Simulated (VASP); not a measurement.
A run of VASP 6.6.1 is set up as follows.

File INCAR:

```
  PREC = Accurate
  ENCUT = 400
  EDIFF = 1E-6
  ISMEAR = 0
  SIGMA = 0.05
  LREAL = False
  LASPH = True
  NELM = 120
  ALGO = Normal
  ISIF = 2
  LWAVE = False
  LCHARG = False
  LDIPOL = True
  IDIPOL = 3
  DIPOL = 0.5 0.5 0.377
  GGA = PE
  IVDW = 12
  NBANDS = 16
  GGA_COMPAT = False
  NELMDL = -8
```

File KPOINTS:

```
regular mesh
0
Gamma
  9 9 1
```

The input POSCAR:

```
AlAs
1.0
    4.0381638196      0.0000000000      0.0000000000
   -2.0190819098      3.4971524524      0.0000000000
    0.0000000000      0.0000000000     18.4172774201
Al As
2 2
Direct
    0.3333333333      0.6666666667      0.2692384220
    1.3333333333      0.6666666667      0.5096995178
    0.6666666667      0.3333333333      0.2443357885
    1.0000000000      1.0000000000      0.4847968843
```

Potentials or basis: VASP PAW PBE potentials, release 64 (Al, As).

Launch:

```bash
$ cat potpaw_PBE.64/Al/POTCAR potpaw_PBE.64/As/POTCAR > POTCAR
$ mpirun -np 1 vasp_std > vasp.out
```

Q: What does it give for the band gap on the k mesh?

A: 1.01 eV (least direct gap 1.16 eV).

Q: Estimate the dispersion energy per atom.

A: -0.172 eV.

Forces on the atoms (eV/Å):
```
Al   0.000  0.000  0.107
Al   0.000  0.000 -0.026
As   0.000  0.000  0.029
As   0.000  0.000 -0.110
```

Caveat: the cell differs from its parent crystal (layers slid over each other).

The PBE+D3(BJ) single point behind this (4 atoms in its input) needed 66 s of wall time on one MPI rank of Intel Xeon 8481C. The host was shared with other jobs, which can slow a run.
